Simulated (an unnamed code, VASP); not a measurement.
## Al3GaIr: VASP beside the unnamed code

Contents of INCAR:

```
PREC = Accurate
ENCUT = 520
EDIFF = 1E-6
ISMEAR = 0
SIGMA = 0.1
LREAL = F
LASPH = T
NELM = 100
ALGO = Normal
ISIF = 2
LWAVE = F
LCHARG = T
GGA = PE
LELF = T
LVHAR = T
NBANDS = 24
```

File KPOINTS:

```
Automatic mesh
0
Gamma
  8 8 8
```

POSCAR

```
Al3GaIr
1.0
    4.5903822332      0.0000000000      0.0000000000
    0.0000000000      4.5903822332      0.0000000000
    0.0000000000      0.0000000000      4.5903822332
Al Ga Ir
3 1 1
Direct
    0.0000000000      0.5000000000      0.0000000000
    0.0000000000      0.0000000000      0.5000000000
    0.5000000000      0.0000000000      0.0000000000
    0.0000000000      0.0000000000      0.0000000000
    0.5000000000      0.5000000000      0.5000000000
```

Input for the unnamed code:

```yaml
crystal:
  lattice:
    - [4.5903822332, 0.0, 0.0]
    - [0.0, 4.5903822332, 0.0]
    - [0.0, 0.0, 4.5903822332]
  atoms:
    - { symbol: Al, position: [0.0, 0.5, 0.0] }
    - { symbol: Al, position: [0.0, 0.0, 0.5] }
    - { symbol: Al, position: [0.5, 0.0, 0.0] }
    - { symbol: Ga, position: [0.0, 0.0, 0.0] }
    - { symbol: Ir, position: [0.5, 0.5, 0.5] }
basis:
  ecutwfc: 420
kpoints:
  mp_grid: { grid: [8, 8, 8] }
  band_path:
    path:
      - [[0.0, 0.0, 0.0], [0.0, 0.5, 0.0], [0.5, 0.5, 0.0], [0.0, 0.0, 0.0], [0.5, 0.5, 0.5], [0.0, 0.5, 0.0]]
      - [[0.5, 0.5, 0.5], [0.5, 0.5, 0.0]]
    npoints: 14
hamiltonian:
  xc: pbe
scf:
  occupations: { method: gaussian, width: 0.1 }
  n_extra_bands: 12
output:
  forces: true
  stress: true
  eigenvalues: true
  populations: true
  dos: { projected: true, de: 0.02, nscf_kmesh: { grid: [10, 10, 10] } }
  bader: true
```

Alike in both runs: task single point; functional PBE; k mesh 8 × 8 × 8; occupations gaussian, width 0.1 eV; no spin polarisation.

```csv
,VASP,unnamed code
version,VASP 6.6.1,unnamed code
potentials or method,"VASP PAW PBE potentials, release 64 (Al, Ga_d, Ir)","scalar-relativistic, plane waves, PAW"
plane-wave cutoff (eV),520,420
valence electrons in the cell,31,39
```

|  | VASP | unnamed code | unnamed code less VASP |
| --- | --- | --- | --- |
| gap on the k mesh at the Fermi level (eV) | none | none | - |
| pressure (GPa) | 0.0 | 0.0 | +0.01 |

A gap of «none» marks a metal or a gap that the smearing closes. The functional is the same, so the differences come from potentials, cutoffs and numerics. VASP's potentials hold 31 valence electrons a cell and the unnamed code's 39, so a difference there can come from the potentials and not from the codes.

Neither program's run includes spin-orbit coupling.

How long it took:

- unnamed code: 74 s of wall time on 1 thread of an Intel Xeon 6975P-C (Granite Rapids), started by `dft run input.yaml --threads 1 --pin off --max-ram 2560MiB --backend cpu --events-out ev --progress --plain --runs-dir out`.

Each run was timed once on a host shared with other jobs, which can slow it. A run may also have computed things that aren't shown. The unnamed code was a development build.
